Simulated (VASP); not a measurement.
# Si (Pm-3m) in VASP: notebook, part 2 of 3

VASP 6.6.1.

## (4) Electric field gradients, PBE (volume scaled by 0.98)

The input, INCAR:

```
SYSTEM = Si
ALGO = Normal
EDIFF = 1E-8
ENCUT = 520
GGA = PE
ISIF = 2
ISMEAR = -1
LASPH = .True.
LCHARG = .False.
LEFG = .True.
LREAL = .False.
LWAVE = .False.
NBANDS = 8
NELM = 60
PREC = Accurate
SIGMA = 0.03
```

The input, KPOINTS:

```
k-points
0
Gamma
  14 14 14
  0 0 0
```

The input, POSCAR:

```
Si
1.0
    2.5154030718      0.0000000000      0.0000000000
    0.0000000000      2.5154030718      0.0000000000
    0.0000000000      0.0000000000      2.5154030718
Si
1
Direct
    0.0000000000      0.0000000000      0.0000000000
```

Potentials or basis: VASP PAW PBE potentials, release 64 (Si).

Started as:

```console
> cat potpaw_PBE.64/Si/POTCAR > POTCAR
> mpirun -np 1 vasp_std > vasp.out
```

OUTCAR:

```text
SYSTEM = Si
   EDIFF = 1E-8
   ENCUT = 520
   GGA = PE
   ISIF = 2
   ISMEAR = -1
   LASPH = .True.
   LREAL = .False.
   NELM = 60
   PREC = Accurate

 ion  position               nearest neighbor table
   1  0.000  0.000  0.000-

  LATTYP: Found a simple cubic cell.
 ALAT       =     2.5154030718

  Lattice vectors:

 A1 = (   2.5154030718,   0.0000000000,   0.0000000000)
 A2 = (   0.0000000000,   2.5154030718,   0.0000000000)
 A3 = (   0.0000000000,   0.0000000000,   2.5154030718)

Analysis of symmetry for initial positions (statically):
=====================================================================
 Subroutine PRICEL returns:
 Original cell was already a primitive cell.

 Routine SETGRP: Setting up the symmetry group for a
 simple cubic supercell.

 Subroutine GETGRP returns: Found 48 space group operations
 (whereof 48 operations were pure point group operations)
 out of a pool of 48 trial point group operations.

The static configuration has the point symmetry O_h .

Analysis of symmetry for dynamics (positions and initial velocities):
=====================================================================
 Subroutine PRICEL returns:
 Original cell was already a primitive cell.

 Routine SETGRP: Setting up the symmetry group for a
 simple cubic supercell.

 Subroutine GETGRP returns: Found 48 space group operations
 (whereof 48 operations were pure point group operations)
 out of a pool of 48 trial point group operations.

The dynamic configuration has the point symmetry O_h .

 Subroutine INISYM returns: Found 48 space group operations
 (whereof 48 operations are pure point group operations),
 and found     1 'primitive' translations

----------------------------------------------------------------------------------------

                                     Primitive cell

  volume of cell :      15.9156

  direct lattice vectors                    reciprocal lattice vectors
     2.515403072  0.000000000  0.000000000     0.397550600  0.000000000  0.000000000
     0.000000000  2.515403072  0.000000000     0.000000000  0.397550600  0.000000000
     0.000000000  0.000000000  2.515403072     0.000000000  0.000000000  0.397550600

  length of vectors
     2.515403072  2.515403072  2.515403072     0.397550600  0.397550600  0.397550600

  position of ions in fractional coordinates (direct lattice)
     0.000000000  0.000000000  0.000000000

  ion indices of the primitive-cell ions
   primitive index   ion index
                 1           1

----------------------------------------------------------------------------------------

 KPOINTS: k-points

Automatic generation of k-mesh.
 Grid dimensions read from file:
 generate k-points for:   14   14   14

 Generating k-lattice:

  Cartesian coordinates                     Fractional coordinates (reciprocal lattice)
     0.028396471  0.000000000  0.000000000     0.071428571  0.000000000  0.000000000
[... 57 lines left out ...]
   ENCUT  =  520.0 eV  38.22 Ry    6.18 a.u.   4.68  4.68  4.68*2*pi/ulx,y,z
   NELM   =     60;   NELMIN=  2; NELMDL= -5     # of ELM steps
   EDIFF  = 0.1E-07   stopping-criterion for ELM
   LREAL  =      F    real-space projection
   EDIFFG = 0.1E-06   stopping-criterion for IOM
   NSW    =      0    number of steps for IOM
   IBRION =     -1    ionic relax: 0-MD 1-quasi-New 2-CG
   NFREE  =      0    steps in history (QN), initial steepest desc. (CG)
   ISIF   =      2    stress and relaxation
   ISYM   =      2    0-nonsym 1-usesym 2-fastsym
   POTIM  = 0.5000    time-step for ionic-motion
   TEBEG  =    0.0;   TEEND  =   0.0 temperature during run
   PSTRESS=    0.0 pullay stress
   NELECT =       4.0000    total number of electrons
   NUPDOWN=      -1.0000    fix difference up-down
   EMIN   =  10.00;   EMAX   =-10.00  energy-range for DOS
   EFERMI =   0.00;   METHOD = LEGACY
   ISMEAR =    -1;   SIGMA  =   0.03  broadening in eV -4-tet -1-fermi 0-gaus
   EFERMI_NEDOS =   21; number of points for ismear=-14 and -15
   IALGO  =     38    algorithm
   IMIX   =      4    mixing-type and parameters
     AMIX     =   0.40;   BMIX     =  1.00
     AMIX_MAG =   1.60;   BMIX_MAG =  1.00
  volume/ion in A,a.u.               =      15.92       107.40
  Fermi-wavevector in a.u.,A,eV,Ry     =   1.033127  1.952328 14.522211  1.067352
  Thomas-Fermi vector in A             =   2.167359
   LORBIT       =      0    0 simple, 1 ext, 2 COOP (PROOUT), +10 PAW based schemes
   GGA     = PE    functional components
[... 5 lines left out ...]
 non-spin polarized calculation
  energy-cutoff  :      520.00
  volume of cell :       15.92
 maximum number of plane-waves:       449
 NGX is ok and might be reduce to    20
   NGX =  9   NGY =  9   NGZ =  9

 number of electron       4.0000000 magnetization

 Free energy of the ion-electron system (eV)
  ---------------------------------------------------
  ext. energy  EPLUGINS =         0.00000000
  ---------------------------------------------------
  free energy    TOTEN  =        -5.07753118 eV

  energy without entropy =       -5.07716077  energy(sigma->0) =       -5.07734597

 E-fermi :   8.5154     XC(G=0): -10.6863

 val. band max:        8.4158782473   @ k =   0.5000   0.4286   0.2857
 cond. band min:       8.5499534436   @ k =   0.5000   0.5000   0.4286
 fundamental gap:      0.1340751963
 Fermi energy:         8.5153845616

 k-point     1 :       0.0000    0.0000    0.0000
  band No.  band energies     occupation
      1      -4.8611      2.00000
      2      15.9289      0.00000
      3      15.9289      0.00000
      4      16.2812      0.00000
      5      16.2812      0.00000
      6      16.2812      0.00000
      7      24.3793      0.00000
      8      33.4413      0.00000
[... 243 lines left out ...]
 k-point    24 :       0.3571    0.2143    0.0000
  band No.  band energies     occupation
      1      -1.0456      2.00000
      2       5.4607      2.00000
      3      11.4664      0.00000
      4      18.2018      0.00000
      5      19.3528      0.00000
      6      22.6235      0.00000
      7      25.8856      0.00000
      8      28.4821      0.00000

 [... further k-points ...]
[... 5 lines left out ...]
  --------------------------------------------------------------------------------------
  -------------------------------------------------------------------------------------
  Total        0.2109167      0.2109167      0.2109167     -0.0000000      0.0000000     -0.0000000
  in kB       21.2323894     21.2323894     21.2323894     -0.0000000      0.0000000     -0.0000000
  external PRESSURE =      21.2323894 kB  Pullay stress =       0.0000000 kB

 VOLUME and BASIS-vectors are now :
 -----------------------------------------------------------------------------
  energy-cutoff  :      520.00
  volume of cell :       15.92
      direct lattice vectors                 reciprocal lattice vectors
     2.515403072  0.000000000  0.000000000     0.397550600  0.000000000  0.000000000
     0.000000000  2.515403072  0.000000000     0.000000000  0.397550600  0.000000000
     0.000000000  0.000000000  2.515403072     0.000000000  0.000000000  0.397550600

 POSITION                                       TOTAL-FORCE (eV/Angst)
 -----------------------------------------------------------------------------------
      0.00000      0.00000      0.00000         0.000000      0.000000      0.000000
 -----------------------------------------------------------------------------------
    total drift:                               -0.000000     -0.000000      0.000000

  FREE ENERGIE OF THE ION-ELECTRON SYSTEM (eV)
  ---------------------------------------------------
  free  energy   TOTEN  =        -5.0775311807 eV

  energy  without entropy=       -5.0771607661  energy(sigma->0) =       -5.07734597

 Electric field gradients (V/A^2)
---------------------------------------------------------------------
 ion       V_xx      V_yy      V_zz      V_xy      V_xz      V_yz
---------------------------------------------------------------------
   1      -0.000    -0.000     0.000     0.000     0.000    -0.000
---------------------------------------------------------------------

 Electric field gradients after diagonalization (V/A^2)
 (convention: |V_zz| > |V_xx| > |V_yy|)
----------------------------------------------------------------------
 ion       V_xx      V_yy      V_zz     asymmetry (V_yy - V_xx)/ V_zz
----------------------------------------------------------------------
   1      -0.000    -0.000     0.000       0.250
----------------------------------------------------------------------

           NMR quadrupolar parameters

 Cq : quadrupolar parameter    Cq=e*Q*V_zz/h
 eta: asymmetry parameters     (V_yy - V_xx)/ V_zz
 Q  : nuclear electric quadrupole moment in mb (millibarn)
----------------------------------------------------------------------
 ion       Cq(MHz)       eta       Q (mb)
----------------------------------------------------------------------
   1       0.000       0.250       1.000
----------------------------------------------------------------------
```

Run time: 7.6 s. Hardware: 1 thread of Intel Xeon 6975P-C, shared host; peak memory 0.12 GiB.

Results:

```yaml
Free_energy: -5.0775 eV
Pressure: 2.1 GPa
Band_gap_on_the_k_mesh: zero (band 2 reaches 15.93 eV, above the bottom of band 3 at 5.56 eV)
```

Caveat: without QUAD_EFG the Cq values of the log hold for a quadrupole moment of 1 mb, not for the nuclei.

## (5) Electric field gradients, PBE (volume scaled by 1.02)

The input, INCAR:

```
PREC = Accurate ; ENCUT = 520
EDIFF = 1E-8 ; ISMEAR = -1
SIGMA = 0.03 ; LREAL = F
LASPH = T ; NELM = 80
ALGO = Normal ; ISIF = 2
LWAVE = F ; LCHARG = F
GGA = PE ; LEFG = T
NBANDS = 8
```

The input, KPOINTS:

```
regular mesh
0
Gamma
  14 14 14
```

The input, POSCAR:

```
Si
1.0
    2.5491709009      0.0000000000      0.0000000000
    0.0000000000      2.5491709009      0.0000000000
    0.0000000000      0.0000000000      2.5491709009
Si
1
Direct
    0.0000000000      0.0000000000      0.0000000000
```

Potentials or basis: VASP PAW PBE potentials, release 64 (Si).

Started as:

```console
> cat potpaw_PBE.64/Si/POTCAR > POTCAR
> mpirun -np 1 vasp_std > vasp.out
```

OUTCAR:

```text
PREC = Accurate
   ENCUT = 520
   EDIFF = 1E-8
   ISMEAR = -1
   LREAL = F
   LASPH = T
   NELM = 80
   ISIF = 2
   GGA = PE

 ion  position               nearest neighbor table
   1  0.000  0.000  0.000-

  LATTYP: Found a simple cubic cell.
 ALAT       =     2.5491709009

  Lattice vectors:

 A1 = (   2.5491709009,   0.0000000000,   0.0000000000)
 A2 = (   0.0000000000,   2.5491709009,   0.0000000000)
 A3 = (   0.0000000000,   0.0000000000,   2.5491709009)

Analysis of symmetry for initial positions (statically):
=====================================================================
 Subroutine PRICEL returns:
 Original cell was already a primitive cell.

 Routine SETGRP: Setting up the symmetry group for a
 simple cubic supercell.

 Subroutine GETGRP returns: Found 48 space group operations
 (whereof 48 operations were pure point group operations)
[... 444 lines left out ...]

 VOLUME and BASIS-vectors are now :
 -----------------------------------------------------------------------------
  energy-cutoff  :      520.00
  volume of cell :       16.57
      direct lattice vectors                 reciprocal lattice vectors
     2.549170901  0.000000000  0.000000000     0.392284409  0.000000000  0.000000000
     0.000000000  2.549170901  0.000000000     0.000000000  0.392284409  0.000000000
     0.000000000  0.000000000  2.549170901     0.000000000  0.000000000  0.392284409

 POSITION                                       TOTAL-FORCE (eV/Angst)
 -----------------------------------------------------------------------------------
      0.00000      0.00000      0.00000         0.000000      0.000000      0.000000
 -----------------------------------------------------------------------------------
    total drift:                               -0.000000     -0.000000      0.000000

  FREE ENERGIE OF THE ION-ELECTRON SYSTEM (eV)
  ---------------------------------------------------
  free  energy   TOTEN  =        -5.0775859664 eV

  energy  without entropy=       -5.0770447932  energy(sigma->0) =       -5.07731538

 Electric field gradients (V/A^2)
---------------------------------------------------------------------
 ion       V_xx      V_yy      V_zz      V_xy      V_xz      V_yz
---------------------------------------------------------------------
   1      -0.000    -0.000     0.000     0.000    -0.000     0.000
---------------------------------------------------------------------

 Electric field gradients after diagonalization (V/A^2)
 (convention: |V_zz| > |V_xx| > |V_yy|)
----------------------------------------------------------------------
 ion       V_xx      V_yy      V_zz     asymmetry (V_yy - V_xx)/ V_zz
----------------------------------------------------------------------
   1      -0.000    -0.000     0.000       0.003
----------------------------------------------------------------------

           NMR quadrupolar parameters

 Cq : quadrupolar parameter    Cq=e*Q*V_zz/h
 eta: asymmetry parameters     (V_yy - V_xx)/ V_zz
 Q  : nuclear electric quadrupole moment in mb (millibarn)
----------------------------------------------------------------------
 ion       Cq(MHz)       eta       Q (mb)
----------------------------------------------------------------------
   1       0.000       0.003       1.000
----------------------------------------------------------------------
```

OSZICAR:

```text
N       E                     dE             d eps       ncg     rms          rms(c)
DAV:   1    -0.208248883003E+01   -0.20825E+01   -0.17028E+03  2016   0.372E+02
DAV:   2    -0.505181636625E+01   -0.29693E+01   -0.28129E+01  2640   0.306E+01
DAV:   3    -0.507561771606E+01   -0.23801E-01   -0.23799E-01  2216   0.286E+00
DAV:   4    -0.507566054137E+01   -0.42825E-04   -0.42826E-04  2976   0.133E-01
DAV:   5    -0.507566060065E+01   -0.59279E-07   -0.59037E-07  2200   0.277E-03    0.257E+00
DAV:   6    -0.507673617891E+01   -0.10756E-02   -0.89598E-04  2480   0.174E-01    0.148E+00
DAV:   7    -0.507753221928E+01   -0.79604E-03   -0.25237E-03  2328   0.285E-01    0.147E-01
DAV:   8    -0.507758489316E+01   -0.52674E-04   -0.50352E-05  2648   0.482E-02    0.185E-02
DAV:   9    -0.507758605721E+01   -0.11640E-05   -0.69200E-07  2344   0.527E-03    0.274E-03
DAV:  10    -0.507758590945E+01    0.14775E-06   -0.35727E-07  2456   0.375E-03    0.572E-04
DAV:  11    -0.507758594374E+01   -0.34281E-07   -0.19024E-09  2248   0.279E-04    0.100E-04
DAV:  12    -0.507758596489E+01   -0.21160E-07   -0.64078E-11  1440   0.591E-05    0.198E-05
DAV:  13    -0.507758596645E+01   -0.15547E-08   -0.27439E-12  1272   0.117E-05
   1 F= -.50775860E+01 E0= -.50773154E+01  d E =-.541173E-03
```

stdout:

```text
POSCAR found type information on POSCAR Si
 POSCAR found :  1 types and       1 ions
 scaLAPACK will be used
 LDA part: xc-table for (Slater+PW92), standard interpolation
 POSCAR, INCAR and KPOINTS ok, starting setup
 FFT: planning ... GRIDC
 FFT: planning ... GRID_SOFT
 FFT: planning ... GRID
 WAVECAR not read
 entering main loop
ion   1
```

Run time: 8.3 s. Hardware: 1 thread of Intel Xeon 6975P-C, shared host; peak memory 0.13 GiB.

What came out:

| Quantity | Value |
| --- | --- |
| Free energy | -5.0776 eV |
| Pressure | -2.0 GPa |
| Band gap on the k mesh | zero (band 2 reaches 15.43 eV, above the bottom of band 3 at 5.18 eV) |

Caveat: without QUAD_EFG the Cq values of the log hold for a quadrupole moment of 1 mb, not for the nuclei.

(Continued in part 3 of 3.)
